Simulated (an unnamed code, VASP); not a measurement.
**Two plane-wave programs on Pt**

Contents of INCAR:

```
SYSTEM = Pt
  PREC = Accurate
  ENCUT = 520
  EDIFF = 1E-6
  ISMEAR = 0
  SIGMA = 0.15
  LREAL = .FALSE.
  LASPH = .TRUE.
  NELM = 100
  ALGO = Fast
  ISIF = 2
  LWAVE = .FALSE.
  LCHARG = .FALSE.
  GGA = PS
  NBANDS = 11
```

The input KPOINTS:

```
Automatic mesh
0
G
  22 22 22
  0 0 0
```

Contents of POSCAR:

```
Pt
1.0
   -1.6079833000      1.6079833000      1.5366934000
    1.6079833000     -1.6079833000      1.5366934000
    1.6079833000      1.6079833000     -1.5366934000
Pt
1
Direct
    0.0000000000      0.0000000000      0.0000000000
```

Input for the unnamed code:

```yaml
crystal:
  lattice:
    - [-1.6079833, 1.6079833, 1.5366934]
    - [1.6079833, -1.6079833, 1.5366934]
    - [1.6079833, 1.6079833, -1.5366934]
  atoms:
    - { symbol: Pt, position: [0.0, 0.0, 0.0] }
basis:
  ecutwfc: 420
kpoints:
  mp_grid: { grid: [22, 22, 22] }
hamiltonian:
  xc: pbesol
scf:
  occupations: { method: gaussian, width: 0.15 }
output:
  forces: true
  stress: true
  eigenvalues: true
```

Change from the starting cell: strain +0.015 along x and y, -0.030 along z, atoms carried along.

Alike in both runs: task single point; functional PBEsol; k mesh 22 × 22 × 22; occupations gaussian, width 0.15 eV; no spin polarisation.

```csv
,VASP,unnamed code
version,VASP 6.6.1,unnamed code
potentials or method,"VASP PAW PBE potentials, release 64 (Pt)","scalar-relativistic, plane waves, PAW"
plane-wave cutoff (eV),520,420
valence electrons in the cell,10,18
```

|  | VASP | unnamed code | unnamed code less VASP |
| --- | --- | --- | --- |
| gap on the k mesh at the Fermi level (eV) | none | none | - |
| pressure (GPa) | -11.3 | -10.9 | +0.37 |
| traceless stress, the component that is largest in VASP (GPa) | -3.05 | -3.05 | -0.010 |

VASP's potentials were made for PBE, not for PBEsol. A gap of «none» marks a metal or a gap that the smearing closes. VASP's potentials hold 10 valence electrons a cell and the unnamed code's 18, so a difference there can come from the potentials and not from the codes.

Spin-orbit coupling is off throughout.

How long it took:

- unnamed code: 11 s of wall time on 1 thread of an Intel Xeon Platinum 8259CL (Skylake/Cascade Lake), started by `dft run input.yaml --threads 1 --pin off --max-ram 2560MiB --backend cpu --events-out ev --progress --plain --runs-dir out`.

Each run was timed once on a shared host, so it is rough. A run may also have computed things that aren't shown. The unnamed code was a development build.
